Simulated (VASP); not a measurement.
Write the native input for VASP 6.6.1 that does the following.

| Item | Value |
| --- | --- |
| Task | single point |
| Functional | r2SCAN |
| Potentials or basis | VASP PAW PBE potentials, release 64 (Ti_sv) |
| Cutoff | 520 eV |
| k mesh | 26 × 26 × 26 |
| Occupations | gaussian, width 0.15 eV |
| Spin | no spin polarisation |
| Dipole correction | no |
| Further INCAR settings | ALGO = Normal; EDIFF = 1e-07; NBANDS = 12 |

The system is Ti.

```
Ti
1.0
     0.00000    2.10653    2.05515
     2.10653    0.00000    2.05515
     2.10653    2.10653    0.00000
Ti
1
Cartesian
  0.0000 0.0000 0.0000
```

This cell differs from its parent crystal: strain +0.025 along x and y, +0.000 along z.

The input as run:

POSCAR

```
Ti
1.0
    0.0000000000      2.1065304071      2.0551516167
    2.1065304071      0.0000000000      2.0551516167
    2.1065304071      2.1065304071      0.0000000000
Ti
1
Direct
    0.0000000000      0.0000000000      0.0000000000
```

INCAR.step1

```
SYSTEM = Ti
PREC = Accurate
ENCUT = 520
ISMEAR = 0
SIGMA = 0.15
LREAL = .False.
LASPH = .True.
NELM = 100
NBANDS = 12
GGA = PE
ALGO = Normal
EDIFF = 1E-4
LWAVE = .True.
LCHARG = .False.
```

INCAR.step2

```
SYSTEM = Ti
PREC = Accurate
ENCUT = 520
EDIFF = 1E-7
ISMEAR = 0
SIGMA = 0.15
LREAL = .False.
LASPH = .True.
NELM = 100
ALGO = Normal
ISIF = 2
LWAVE = .False.
LCHARG = .False.
METAGGA = R2SCAN
LMIXTAU = .True.
NBANDS = 12
ISTART = 1
```

KPOINTS

```
Automatic mesh
0
Gamma
  26 26 26
  0 0 0
```

Potentials or basis: VASP PAW PBE potentials, release 64 (Ti_sv).

Launch:

```console
$ cat potpaw_PBE.64/Ti_sv/POTCAR > POTCAR
$ cp INCAR.step1 INCAR
$ mpirun -np 1 vasp_std > vasp.out
$ cp INCAR.step2 INCAR
$ mpirun -np 1 vasp_std > vasp.out
```

Results of the run:

```yaml
Pressure: -4.7 GPa
Band_gap_on_the_k_mesh: zero (bands 6 and 7 overlap by 1.44 eV)
```

Caveat: the cell differs from its parent crystal (strain +0.025 along x and y, +0.000 along z); the cell stands under tension; the PAW data sets were made with another functional, which shifts forces and pressure a little.

It took 9.8 min on 1 thread of Intel(R) Xeon(R) Platinum 8488C (Sapphire Rapids), on a shared host, peak memory 0.39 GiB.
